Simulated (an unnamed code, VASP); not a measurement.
## SiRu: VASP beside the unnamed code

Contents of INCAR:

```
  PREC = Accurate
  ENCUT = 500
  EDIFF = 1E-6
  ISMEAR = 0
  SIGMA = 0.011
  LREAL = False
  LASPH = True
  NELM = 120
  ALGO = Normal
  ISIF = 2
  LWAVE = False
  LCHARG = True
  GGA = PE
  LELF = True
  LVHAR = True
  NBANDS = 16
  GGA_COMPAT = False
```

File KPOINTS:

```
regular mesh
0
Gamma
  9 9 9
```

The input POSCAR:

```
SiRu
1.0
    2.9161240700      0.0000000000      0.0000000000
    0.0000000000      2.9161240700      0.0000000000
    0.0000000000      0.0000000000      2.9161240700
Ru Si
1 1
Direct
    0.0000000000      0.0000000000      0.0000000000
    0.5000000000      0.5000000000      0.5000000000
```

input.yaml

```yaml
crystal:
  lattice:
    - [2.91612407, 0.0, 0.0]
    - [0.0, 2.91612407, 0.0]
    - [0.0, 0.0, 2.91612407]
  atoms:
    - { symbol: Ru, position: [0.0, 0.0, 0.0] }
    - { symbol: Si, position: [0.5, 0.5, 0.5] }
hamiltonian:
  xc: pbe
  pseudopotentials: { kind: paw }
kpoints:
  mp_grid: { grid: [9, 9, 9] }
scf:
  occupations: { method: gaussian, width: 0.011 }
output:
  forces: true
  stress: true
  eigenvalues: true
  write_density: true
  write_potential: true
  elf: true
  volumetric_format: npy
```

Alike in both runs: task single point; functional PBE; k mesh 9 × 9 × 9; occupations gaussian, width 0.011 eV; no spin polarisation.

|  | VASP | unnamed code |
| --- | --- | --- |
| version | VASP 6.6.1 | unnamed code |
| potentials or method | VASP PAW PBE potentials, release 64 (Ru_pv, Si) | unnamed-code PAW |
| plane-wave cutoff (eV) | 500 | 420 |
| valence electrons in the cell | 18 | 20 |

The unnamed code gave:

| Item | Value |
| --- | --- |
| gap on the k mesh at the Fermi level (eV) | none |
| pressure (GPa) | 5.7 |

Task: Which values does VASP return?

Result: gap on the k mesh at the Fermi level (eV): none; pressure (GPa): 5.8.

A gap of «none» marks a metal or a gap that the smearing closes. The functional is the same, so the differences come from potentials, cutoffs and numerics. VASP's potentials hold 18 valence electrons a cell and the unnamed code's 20, so a difference there can come from the potentials and not from the codes.

Time and hardware:

- unnamed code: 0.81 s of wall time on 2 threads of an Intel Xeon Platinum 8259CL (Skylake/Cascade Lake), started by `dft run input.yaml --threads 2 --pin off --max-ram 5632MiB --backend cpu --events-out ev --progress --plain --runs-dir out`.

Each time is that of a single run on a shared host, so it is rough. A time includes anything else that the run computed. The unnamed code was a development build. These times show the scale of the cost.
